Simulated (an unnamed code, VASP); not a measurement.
## One calculation of Hg, two programs

Contents of INCAR:

```
PREC = Accurate
ENCUT = 550
EDIFF = 1E-7
ISMEAR = -1
SIGMA = 0.05
LREAL = False
LASPH = True
NELM = 120
ALGO = Normal
ISIF = 3
LWAVE = False
LCHARG = False
GGA = PE
IBRION = 2
NSW = 60
EDIFFG = -0.005
GGA_COMPAT = False
NELMIN = 4
```

The input KPOINTS:

```
Automatic mesh
0
Gamma
  11 11 11
```

POSCAR

```
Hg
1.0
    0.0000000000      3.3303445432      3.3303445432
    3.3303445432      0.0000000000      3.3303445432
    3.3303445432      3.3303445432      0.0000000000
Hg
2
Direct
   -0.1250000000     -0.1250000000     -0.1250000000
    0.1250000000      0.1250000000      0.1250000000
```

Input for the unnamed code:

```yaml
crystal:
  lattice:
    - [0.0, 3.3303445432, 3.3303445432]
    - [3.3303445432, 0.0, 3.3303445432]
    - [3.3303445432, 3.3303445432, 0.0]
  atoms:
    - { symbol: Hg, position: [-0.125, -0.125, -0.125] }
    - { symbol: Hg, position: [0.125, 0.125, 0.125] }
kpoints:
  mp_grid: { grid: [11, 11, 11] }
scf:
  occupations: { method: fermi_dirac, width: 0.05 }
hamiltonian:
  xc: pbe
  pseudopotentials: { kind: paw }
output:
  forces: true
  stress: true
  write_density: true
  write_potential: true
  elf: true
  volumetric_format: npy
relax:
  f_tol: 0.005
  max_steps: 40
  cell: {}
```

Alike in both runs: task relaxation of cell and atoms; functional PBE; k mesh 11 × 11 × 11; occupations fermi-dirac, width 0.05 eV; no spin polarisation.

|  | VASP | unnamed code |
| --- | --- | --- |
| version | VASP 6.6.1 | unnamed code |
| potentials or method | VASP PAW PBE potentials, release 64 (Hg_sv_GW) | PAW with the unnamed code's default frozen-core files, scalar-relativistic |
| plane-wave cutoff (eV) | 550 | 420 |
| valence electrons in the cell | 40 | 40 |

|  | VASP | unnamed code | unnamed code less VASP |
| --- | --- | --- | --- |
| relaxed volume (Å³/atom) | 41.91 | 56.45 | +14.539 |
| relaxed length of the cell vector where the two differ most in proportion (Å) | 4.912 | 5.425 | +0.5127 |

One of these differences is far larger than is usual between the two programs; its cause wasn't traced.

Spin-orbit coupling is off throughout.

How long it took:

|  | unnamed code | VASP |
| --- | --- | --- |
| wall time | 34 s | not given |
| run on | 1 thread | 1 core |
| processor | Intel Xeon Platinum 8581C (Emerald Rapids) | Intel Xeon 6975P-C (Granite Rapids) |
| launch command | `dft run input.yaml --threads 1 --pin off --max-ram 2048MiB --backend cpu --events-out ev --progress --plain --runs-dir out` | `mpirun -np 1 vasp_std > vasp.out` |

Each time is that of a single run on a shared host, so it is rough. The unnamed code's time covers its whole relaxation, of 13 steps. The unnamed code was a development build. These times show the scale of the cost.
